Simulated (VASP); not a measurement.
Here is a VASP 6.6.1 calculation.

POSCAR

```
Mn2Ni5AsCl2
1.0
    6.2417650000     -0.0208910000      0.0078580000
   -0.0119880000      3.6070240000      0.0045110000
    0.0087810000      0.0087840000      6.9824820000
Mn Cl Ni As
2 2 5 1
Direct
    0.9613140000      0.8567110000      0.2915010000
    0.1298880000      0.3517320000      0.8817890000
    0.7963870000      0.3321700000      0.0877990000
    0.2976280000      0.8654190000      0.1125600000
    0.4073430000      0.8806450000      0.8625330000
    0.4037050000      0.3626760000      0.6164090000
    0.8460970000      0.8416280000      0.8529260000
    0.8497670000      0.3255200000      0.6023660000
    0.1350300000      0.8483170000      0.5973630000
    0.6174360000      0.8716590000      0.6052010000
```

Contents of INCAR.step1:

```
SYSTEM = Mn2Ni5AsCl2
PREC = Accurate
ENCUT = 520
ISMEAR = -5
SIGMA = 0.0424
LREAL = .FALSE.
LASPH = .TRUE.
NELM = 100
LMAXMIX = 4
NBANDS = 58
GGA = PE
ALGO = Normal
EDIFF = 1E-4
LWAVE = .TRUE.
LCHARG = .FALSE.
```

INCAR.step2

```
SYSTEM = Mn2Ni5AsCl2
PREC = Accurate
ENCUT = 520
EDIFF = 1E-6
ISMEAR = 0
SIGMA = 0.0424
LREAL = .FALSE.
LASPH = .TRUE.
NELM = 100
ALGO = Normal
ISIF = 2
LWAVE = .FALSE.
LCHARG = .FALSE.
LMAXMIX = 4
METAGGA = R2SCAN
LMIXTAU = .TRUE.
LORBIT = 10
NBANDS = 58
ISTART = 1
```

Contents of KPOINTS:

```
Automatic mesh
0
Gamma
  3 5 3
  0 0 0.5
```

Potentials or basis: VASP PAW PBE potentials, release 64 (Mn_pv, Cl, Ni, As).

The run is started by

```sh
$ cat potpaw_PBE.64/Mn_pv/POTCAR potpaw_PBE.64/Cl/POTCAR potpaw_PBE.64/Ni/POTCAR potpaw_PBE.64/As/POTCAR > POTCAR
$ cp INCAR.step1 INCAR
$ mpirun -np 1 vasp_std > vasp.out
$ cp INCAR.step2 INCAR
$ mpirun -np 1 vasp_std > vasp.out
```

Question: Predict the band gap on the k mesh.

Answer: Zero (an odd number of electrons rules out a gap without spin polarisation).

Question: Predict the pressure.

Answer: -3.7 GPa.

Question: Predict the largest force.

Answer: 5.494 eV/Å.

Stress tensor (GPa, compression positive):
```
-4.99  0.16 -2.79
 0.16 -7.01 -0.87
-2.79 -0.87  0.82
```

Caveat: the PAW data sets were made with another functional, which shifts forces and pressure a little; an odd number of electrons without spin polarisation forces a metal; a magnetic or distorted state may lie lower; the run has no spin polarisation; tetrahedron occupations give inexact forces and stress in metals. Spin polarisation is off, so any magnetic state and its effect on volume and gap are missing.

Cost: the r2SCAN single point behind this (10 atoms in its input) took 15 min on one MPI rank of AMD EPYC 9R45 (Zen 5). The host was shared with other jobs.
